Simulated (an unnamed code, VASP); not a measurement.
Ca: VASP beside the unnamed code

The input POSCAR:

```
Ca
1.0
    4.0876527049      0.0000000000      0.0000000000
   -2.0438263524      3.5400110843      0.0000000000
    0.0000000000      0.0000000000     13.4091163357
Ca
4
Direct
    0.0000000000      1.0000000000      1.0000000000
    1.0000000000      1.0000000000      0.5000000000
    0.3333333333      0.6666666667      0.2500000000
    0.6666666667      0.3333333333      0.7500000000
```

The input INCAR.step1:

```
SYSTEM = Ca
PREC = Accurate
ENCUT = 520
ISMEAR = -1
SIGMA = 0.1
LREAL = .False.
LASPH = .True.
NELM = 100
NBANDS = 28
GGA = PE
ALGO = Normal
EDIFF = 1E-4
LWAVE = .True.
LCHARG = .False.
```

Contents of INCAR.step2:

```
SYSTEM = Ca
PREC = Accurate
ENCUT = 520
EDIFF = 1E-6
ISMEAR = -1
SIGMA = 0.1
LREAL = .False.
LASPH = .True.
NELM = 100
ALGO = Normal
ISIF = 2
LWAVE = .False.
LCHARG = .False.
METAGGA = R2SCAN
LMIXTAU = .True.
NBANDS = 28
ISTART = 1
```

The input KPOINTS:

```
Automatic mesh
0
Gamma
  10 10 3
  0 0 0
```

Input for the unnamed code:

```yaml
crystal:
  lattice:
    - [4.0876527049, 0.0, 0.0]
    - [-2.0438263524, 3.5400110843, 0.0]
    - [0.0, 0.0, 13.4091163357]
  atoms:
    - { symbol: Ca, position: [0.0, 1.0, 1.0] }
    - { symbol: Ca, position: [1.0, 1.0, 0.5] }
    - { symbol: Ca, position: [0.3333333333, 0.6666666667, 0.25] }
    - { symbol: Ca, position: [0.6666666667, 0.3333333333, 0.75] }
hamiltonian:
  xc: r2scan
  pseudopotentials:
    kind: paw
    paw:
      Ca: "pseudopotentials/Ca.paw"
basis:
  ecutwfc: 500
  fft_grid_basis: typed
kpoints:
  mp_grid: { grid: [10, 10, 3], shift: [0, 0, 0] }
magnetization:
  spin_polarized: false
scf:
  occupations: { method: fermi_dirac, width: 0.1 }
  lower_state_search: "off"
output:
  stress: true
```

Alike in both runs: task single point; functional r2SCAN; k mesh 10 × 10 × 3; occupations fermi-dirac, width 0.1 eV; no spin polarisation.

```csv
,VASP,unnamed code
version,VASP 6.6.1,unnamed code
potentials or method,"VASP PAW PBE potentials, release 64 (Ca_sv)","plane waves (500 eV) with PAW, scalar-relativistic"
plane-wave cutoff (eV),520,500
valence electrons in the cell,40,40
```

The unnamed code gave:

* pressure (GPa): -1.7

**Question.** What did VASP give for the same quantities?

**Answer.** Pressure (GPa): -1.6.

VASP's potentials were made for PBE, not for r2SCAN.

Cost of the runs:

|  | VASP | unnamed code |
| --- | --- | --- |
| wall time | not given | 24 s |
| run on | 1 core | 1 thread |
| processor | virtual AMD Turin | Intel Xeon Platinum 8259CL (Skylake/Cascade Lake) |
| launch command | `mpirun -np 1 vasp_std > vasp.out` | `dft run input.yaml --threads 1 --pin off --max-ram 3584MiB --backend cpu --events-out ev --progress --plain --runs-dir out` |

Each time is that of a single run on a shared host, so it is rough. A time includes anything else that the run computed. The unnamed code was a development build. These times show the scale of the cost.
